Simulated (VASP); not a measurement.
TiAl3: single point with LDA

TiAl3:

```xyz
8
Lattice="-3.9105 0.0000 0.0000 0.0000 3.9105 3.9105 0.0000 3.9105 -3.9105" Properties=species:S:1:pos:R:3 pbc="T T T"
Ti    0.0000    3.7795    0.0000
Ti    0.0000    0.1310    0.0000
Al   -1.9553    5.8658    0.0000
Al   -1.9553    1.9553    0.0000
Al   -1.9553    3.9105    1.9553
Al   -1.9553    3.9105   -1.9553
Al    0.0000    1.9553    2.0435
Al    0.0000    1.9553   -2.0435
```

This cell differs from its parent crystal: atoms displaced along a vibrational mode.

```json
{
  "Program": "VASP 6.6.1",
  "Task": "single point",
  "Functional": "LDA",
  "Potentials or basis": "VASP PAW LDA potentials, release 64 (Ti_sv, Al)",
  "Cutoff": "550 eV",
  "k mesh": "10 × 8 × 8",
  "Occupations": "gaussian, width 0.15 eV",
  "Spin": "no spin polarisation",
  "Dipole correction": "no",
  "Second try": "not_converged",
  "Further INCAR settings": "ALGO = All; EDIFF = 1e-06; NBANDS = 31"
}
```

```yaml
Pressure: 0.7 GPa
Largest_force: 0.707 eV/Å
Band_gap_on_the_k_mesh: zero (bands 21 and 22 overlap by 0.90 eV)
```

Forces in eV/Å, atoms in the order of the input:
```
Ti   0.000  0.707  0.000
Ti   0.000 -0.707  0.000
Al   0.000  0.000  0.000
Al   0.000  0.000  0.000
Al   0.000  0.000  0.000
Al   0.000  0.000  0.000
Al   0.000  0.000 -0.235
Al   0.000  0.000  0.235
```

Stress tensor (GPa, compression positive):
```
 0.50  0.00  0.00
 0.00  1.57  0.00
 0.00  0.00 -0.05
```

Levels at points of the mesh, in eV from the Fermi level:
| k point | band 18 | band 19 | band 20 | band 21 | band 22 | band 23 | band 24 | band 25 |
| --- | --- | --- | --- | --- | --- | --- | --- | --- |
| (0.00, 0.00, 0.00) | -2.14 | -1.30 | -1.27 | 0.11 | 0.19 | 0.22 | 0.64 | 0.74 |
| (0.50, 0.00, 0.00) | -2.30 | -2.24 | -2.22 | 0.08 | 0.49 | 0.64 | 0.84 | 0.95 |
| (0.00, 0.50, 0.00) | -1.96 | -0.75 | -0.54 | -0.42 | -0.29 | 0.03 | 0.55 | 1.59 |
| (0.50, 0.50, 0.00) | -2.90 | -2.51 | -2.30 | -0.73 | -0.30 | 1.04 | 1.04 | 1.06 |
| (0.00, 0.50, 0.50) | -2.24 | 0.34 | 0.36 | 0.42 | 0.70 | 0.78 | 0.83 | 0.93 |
| (0.50, 0.50, 0.50) | -1.29 | -1.23 | -1.22 | 0.50 | 0.58 | 0.87 | 0.87 | 1.11 |

Run time: 80 s on 4 MPI ranks on Intel(R) Xeon(R) 6975P-C (Granite Rapids), with other jobs on the host, peak memory 0.89 GiB a rank.

Caveat: the cell differs from its parent crystal (atoms displaced along a vibrational mode).
